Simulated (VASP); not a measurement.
# Hf (P6_3/mmc) in VASP: single point with revPBE+D3(BJ)

Aim: the single point of Hf with revPBE+D3(BJ).

Program: VASP 6.6.1. These are calculated values, not measurements. Logs are shortened: lines on timing, memory, paths and dates and some standing lists are left out, and cuts for length are marked.

## 1. The cell of the first run

It takes space group P6_3/mmc (No. 194, hexagonal). The conventional cell has a = 3.166 Å, b = 3.166 Å, c = 5.011 Å, α = 90.00°, β = 90.00°, γ = 120.00°. Hf (site symmetry -6m2) has 12 Hf at 3.10 to 3.17 Å within 4.1 Å.

## 2. Single point, revPBE+D3(BJ)

Contents of INCAR:

```
PREC = Accurate ; ENCUT = 500
EDIFF = 1E-6 ; ISMEAR = 0
SIGMA = 0.1 ; LREAL = F
LASPH = T ; NELM = 120
ALGO = Normal ; ISIF = 2
LWAVE = F ; LCHARG = F
GGA = RE ; IVDW = 12
NBANDS = 17 ; GGA_COMPAT = F
```

Contents of KPOINTS:

```
Automatic mesh
0
Gamma
  15 15 8
```

Contents of POSCAR:

```
Hf
1.0
    3.1663825265      0.0000000000      0.0000000000
   -1.5831912633      2.7421677061      0.0000000000
    0.0000000000      0.0000000000      5.0113116658
Hf
2
Direct
    0.3333333333      0.6666666667      0.2500000000
    0.6666666667      0.3333333333      0.7500000000
```

Potentials or basis: VASP PAW PBE potentials, release 64 (Hf_pv).

Run with:

```bash
$ cat potpaw_PBE.64/Hf_pv/POTCAR > POTCAR
$ mpirun -np 1 vasp_std > vasp.out
```

OUTCAR:

```text
PREC = Accurate
   ENCUT = 500
   EDIFF = 1E-6
   ISMEAR = 0
   LREAL = F
   LASPH = T
   NELM = 120
   ISIF = 2
   GGA = RE
   IVDW = 12
 IVDW          = 12

 ion  position               nearest neighbor table
   1  0.333  0.667  0.250-   2 3.10   2 3.10   2 3.10   2 3.10   2 3.10   2 3.10
   2  0.667  0.333  0.750-   1 3.10   1 3.10   1 3.10   1 3.10   1 3.10   1 3.10

  LATTYP: Found a hexagonal cell.
 ALAT       =     3.1663825265
 C/A-ratio  =     1.5826614832

  Lattice vectors:

 A1 = (   3.1663825265,   0.0000000000,   0.0000000000)
 A2 = (  -1.5831912633,   2.7421677061,   0.0000000000)
 A3 = (   0.0000000000,   0.0000000000,   5.0113116658)

Analysis of symmetry for initial positions (statically):
=====================================================================
 Subroutine PRICEL returns:
 Original cell was already a primitive cell.

 Routine SETGRP: Setting up the symmetry group for a
 hexagonal supercell.

 Subroutine GETGRP returns: Found 24 space group operations
 (whereof 12 operations were pure point group operations)
 out of a pool of 24 trial point group operations.

The static configuration has the point symmetry D_3d.
 The point group associated with its full space group is D_6h.

Analysis of symmetry for dynamics (positions and initial velocities):
=====================================================================
 Subroutine PRICEL returns:
 Original cell was already a primitive cell.

 Routine SETGRP: Setting up the symmetry group for a
 hexagonal supercell.

 Subroutine GETGRP returns: Found 24 space group operations
 (whereof 12 operations were pure point group operations)
 out of a pool of 24 trial point group operations.

The dynamic configuration has the point symmetry D_3d.
 The point group associated with its full space group is D_6h.

 Subroutine INISYM returns: Found 24 space group operations
 (whereof 12 operations are pure point group operations),
 and found     1 'primitive' translations

----------------------------------------------------------------------------------------

                                     Primitive cell

  volume of cell :      43.5120

  direct lattice vectors                    reciprocal lattice vectors
     3.166382527  0.000000000  0.000000000     0.315817812  0.182337499  0.000000000
    -1.583191263  2.742167706  0.000000000     0.000000000  0.364674997  0.000000000
     0.000000000  0.000000000  5.011311666     0.000000000  0.000000000  0.199548555

  length of vectors
     3.166382527  3.166382527  5.011311666     0.364674997  0.364674997  0.199548555

  position of ions in fractional coordinates (direct lattice)
     0.333333333  0.666666667  0.250000000
     0.666666667  0.333333333  0.750000000

  ion indices of the primitive-cell ions
   primitive index   ion index
                 1           1
                 2           2

----------------------------------------------------------------------------------------

 KPOINTS: Automatic mesh

Automatic generation of k-mesh.
 Grid dimensions read from file:
 generate k-points for:   15   15    8

 Generating k-lattice:

  Cartesian coordinates                     Fractional coordinates (reciprocal lattice)
     0.021054521  0.012155833  0.000000000     0.066666667  0.000000000  0.000000000
     0.000000000  0.024311666  0.000000000     0.000000000  0.066666667  0.000000000
     0.000000000  0.000000000  0.024943569     0.000000000  0.000000000  0.125000000

  Length of vectors
     0.024311666  0.024311666  0.024943569

  Shift w.r.t. Gamma in fractional coordinates (k-lattice)
     0.000000000  0.000000000  0.000000000

 Subroutine IBZKPT returns following result:
 ===========================================

 Found    135 irreducible k-points:

 Following reciprocal coordinates:
            Coordinates               Weight
  0.000000  0.000000  0.000000      1.000000
  0.066667  0.000000  0.000000      6.000000
  0.133333  0.000000  0.000000      6.000000
  0.200000 -0.000000  0.000000      6.000000
  0.266667  0.000000  0.000000      6.000000
  0.333333  0.000000  0.000000      6.000000
[... 16 lines left out ...]
  0.333333  0.200000  0.000000     12.000000
  0.400000  0.200000  0.000000      6.000000
 [... further k-points ...]
   k-points           NKPTS =    135   k-points in BZ     NKDIM =    135   number of bands    NBANDS=     17
   number of dos      NEDOS =    301   number of ions     NIONS =      2
   total plane-waves  NPLWV =  23040
   dimension x,y,z NGX =    24 NGY =   24 NGZ =   40
   dimension x,y,z NGXF=    48 NGYF=   48 NGZF=   80
   ions per type =               2
   NGX,Y,Z   is equivalent  to a cutoff of  12.60, 12.60, 13.27 a.u.
   NGXF,Y,Z  is equivalent  to a cutoff of  25.20, 25.20, 26.54 a.u.
 SYSTEM =  unknown system
   PREC   = accura    normal or accurate (medium, high low for compatibility)
   ISTART =      0    job   : 0-new  1-cont  2-samecut
   ICHARG =      2    charge: 1-file 2-atom 10-const
   ISPIN  =      1    spin polarized calculation?
   LNONCOLLINEAR =      F non collinear calculations
   LSORBIT =      F    spin-orbit coupling
   LASPH  =      T    aspherical Exc in radial PAW
   ENCUT  =  500.0 eV  36.75 Ry    6.06 a.u.   5.77  5.77  9.14*2*pi/ulx,y,z
   NELM   =    120;   NELMIN=  2; NELMDL= -5     # of ELM steps
   EDIFF  = 0.1E-05   stopping-criterion for ELM
   LREAL  =      F    real-space projection
   EDIFFG = 0.1E-04   stopping-criterion for IOM
   NSW    =      0    number of steps for IOM
   IBRION =     -1    ionic relax: 0-MD 1-quasi-New 2-CG
   NFREE  =      0    steps in history (QN), initial steepest desc. (CG)
   ISIF   =      2    stress and relaxation
   ISYM   =      2    0-nonsym 1-usesym 2-fastsym
   POTIM  = 0.5000    time-step for ionic-motion
   TEBEG  =    0.0;   TEEND  =   0.0 temperature during run
   PSTRESS=    0.0 pullay stress
   NELECT =      20.0000    total number of electrons
   NUPDOWN=      -1.0000    fix difference up-down
   EMIN   =  10.00;   EMAX   =-10.00  energy-range for DOS
   EFERMI =   0.00;   METHOD = LEGACY
   ISMEAR =     0;   SIGMA  =   0.10  broadening in eV -4-tet -1-fermi 0-gaus
   EFERMI_NEDOS =   21; number of points for ismear=-14 and -15
   IALGO  =     38    algorithm
   IMIX   =      4    mixing-type and parameters
     AMIX     =   0.40;   BMIX     =  1.00
     AMIX_MAG =   1.60;   BMIX_MAG =  1.00
  volume/ion in A,a.u.               =      21.76       146.82
  Fermi-wavevector in a.u.,A,eV,Ry     =   1.263422  2.387522 21.718110  1.596236
  Thomas-Fermi vector in A             =   2.396780
   LORBIT       =      0    0 simple, 1 ext, 2 COOP (PROOUT), +10 PAW based schemes
   GGA     = RE    functional components
   LHFCALC =     F    Hartree Fock is set to
   AEXX    =    0.0000 exact exchange contribution
   IVDW    =    12    specifies the selected vdW correction
   LEPSILON=     F    determine dielectric tensor
   LRPA    =     F    only Hartree local field effects (RPA)
 non-spin polarized calculation
 Gauss-broadening in eV      SIGMA  =   0.10
  energy-cutoff  :      500.00
  volume of cell :       43.51
 maximum number of plane-waves:      1126
 NGX is ok and might be reduce to    24

 number of electron      19.9999997 magnetization

 Free energy of the ion-electron system (eV)
  ---------------------------------------------------
  ext. energy  EPLUGINS =         0.00000000
  ---------------------------------------------------
  free energy    TOTEN  =       -19.13974489 eV

  energy without entropy =      -19.13266889  energy(sigma->0) =      -19.13620689

 E-fermi :   5.1973     XC(G=0): -11.3656

 val. band max:        5.1866002888   @ k =   0.3333   0.2667   0.3750
 cond. band min:       5.1979574502   @ k =   0.1333   0.0667   0.3750
 fundamental gap:      0.0113571614
 Fermi energy:         5.1972880011

 k-point     1 :       0.0000    0.0000    0.0000
  band No.  band energies     occupation
      1     -25.8929      2.00000
      2     -25.0787      2.00000
      3     -25.0787      2.00000
      4     -24.9465      2.00000
      5     -24.9402      2.00000
      6     -24.9402      2.00000
[... 9 lines left out ...]
     16       7.9111      0.00000
     17      10.6909      0.00000

 k-point     2 :       0.0667    0.0000    0.0000
  band No.  band energies     occupation
      1     -25.8803      2.00000
      2     -25.1059      2.00000
      3     -25.0878      2.00000
      4     -24.9689      2.00000
      5     -24.9523      2.00000
      6     -24.9438      2.00000
[... 9 lines left out ...]
     16       7.7747      0.00000
     17      10.8035      0.00000

 k-point     3 :       0.1333    0.0000    0.0000
  band No.  band energies     occupation
      1     -25.8436      2.00000
      2     -25.1825      2.00000
      3     -25.1130      2.00000
      4     -25.0486      2.00000
      5     -24.9696      2.00000
      6     -24.9544      2.00000
[... 9 lines left out ...]
     16       7.7405      0.00000
     17      11.0636      0.00000

 k-point     4 :       0.2000   -0.0000    0.0000
  band No.  band energies     occupation
      1     -25.7860      2.00000
      2     -25.2955      2.00000
      3     -25.1622      2.00000
      4     -25.1487      2.00000
      5     -24.9985      2.00000
      6     -24.9711      2.00000
[... 9 lines left out ...]
     16       8.3311      0.00000
     17      11.3464      0.00000
[... 343 lines left out ...]
      1     -25.5641      2.00000
      2     -25.5330      2.00000
      3     -25.4888      2.00000
      4     -25.2904      2.00000
      5     -25.1552      2.00000
      6     -25.1395      2.00000
[... 9 lines left out ...]
     16      11.3503      0.00000
     17      11.7121      0.00000

 k-point    23 :       0.3333    0.2000    0.0000
  band No.  band energies     occupation
      1     -25.6200      2.00000
      2     -25.4899      2.00000
      3     -25.4626      2.00000
      4     -25.3515      2.00000
      5     -25.2096      2.00000
      6     -25.1687      2.00000
[... 9 lines left out ...]
     16      11.3318      0.00000
     17      12.3005      0.00000

 k-point    24 :       0.4000    0.2000    0.0000
  band No.  band energies     occupation
      1     -25.6395      2.00000
      2     -25.4830      2.00000
      3     -25.4283      2.00000
      4     -25.3809      2.00000
      5     -25.2382      2.00000
      6     -25.1786      2.00000
[... 9 lines left out ...]
     16      11.3243      0.00000
     17      11.8345      0.00000

 [... further k-points ...]

------------------------ aborting loop because EDIFF is reached ----------------------------------------

 Edisp (eV)   -1.61993

 E8    (eV) :    -1.2358

  FORCE on cell =-STRESS in cart. coord.  units (eV):
  Direction    XX          YY          ZZ          XY          YZ          ZX
  --------------------------------------------------------------------------------------
  -------------------------------------------------------------------------------------
  Total      -0.12070    -0.12070    -0.15365     0.00000     0.00000     0.00000
  in kB      -4.44423    -4.44423    -5.65763     0.00000     0.00000     0.00000
  external pressure =       -4.85 kB  Pullay stress =        0.00 kB

 VOLUME and BASIS-vectors are now :
 -----------------------------------------------------------------------------
  energy-cutoff  :      500.00
  volume of cell :       43.51
      direct lattice vectors                 reciprocal lattice vectors
     3.166382527  0.000000000  0.000000000     0.315817812  0.182337499  0.000000000
    -1.583191263  2.742167706  0.000000000     0.000000000  0.364674997  0.000000000
     0.000000000  0.000000000  5.011311666     0.000000000  0.000000000  0.199548555

 POSITION                                       TOTAL-FORCE (eV/Angst)
 -----------------------------------------------------------------------------------
     -0.00000      1.82811      1.25283         0.000000      0.000000      0.000000
      1.58319      0.91406      3.75848        -0.000000     -0.000000      0.000000
 -----------------------------------------------------------------------------------
    total drift:                               -0.000000      0.000000     -0.000000

  FREE ENERGIE OF THE ION-ELECTRON SYSTEM (eV)
  ---------------------------------------------------
  free  energy   TOTEN  =       -20.7596779823 eV

  energy  without entropy=      -20.7526019807  energy(sigma->0) =      -20.75613998
```

Run time: 75 s. Hardware: 1 thread of Intel Xeon 8481C, shared host; peak memory 0.22 GiB.

Results:

```
Free energy                : -20.7597 eV
Pressure                   : -0.5 GPa
Band gap on the k mesh     : zero (bands 10 and 11 overlap by 1.64 eV)
Dispersion energy per atom : -0.810 eV
```

Stress tensor (GPa, compression positive):
```
-0.44  0.00  0.00
 0.00 -0.44  0.00
 0.00  0.00 -0.57
```

Caveat: the PAW data sets were made with another functional, which shifts forces and pressure a little; spin-orbit coupling is left out, which moves the levels of the heavy elements.
